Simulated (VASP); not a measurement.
A run of VASP 6.6.1:

The input INCAR:

```
SYSTEM = ZrC
PREC = Accurate ; ENCUT = 600
EDIFF = 1E-6 ; ISMEAR = 0
SIGMA = 0.05 ; LREAL = .False.
LASPH = .True. ; NELM = 120
ALGO = Normal ; ISIF = 2
LWAVE = .False. ; LCHARG = .False.
GGA = RE ; NBANDS = 15
GGA_COMPAT = .False.
```

File KPOINTS:

```
Automatic mesh
0
Gamma
  8 8 8
  0 0 0
```

Contents of POSCAR:

```
ZrC
1.0
    0.0000000000      2.3785508973      2.3785508973
    2.3785508973      0.0000000000      2.3785508973
    2.3785508973      2.3785508973      0.0000000000
Zr C
1 1
Direct
    0.5000000000      0.5000000000      0.5000000000
    0.0000000000      0.0000000000      0.0000000000
```

Potentials or basis: VASP PAW PBE potentials, release 64 (Zr_sv, C).

Run with:

```console
$ cat potpaw_PBE.64/Zr_sv/POTCAR potpaw_PBE.64/C/POTCAR > POTCAR
$ mpirun -np 1 vasp_std > vasp.out
```

Hardware: 1 thread of Intel Xeon 8481C (shared host).

Problem. How long does it take, and how much memory?

Solution. Wall time 12 s on 1 thread of Intel Xeon 8481C (shared host), peak memory 0.16 GiB. Counts: scf iterations 14, k points 29.
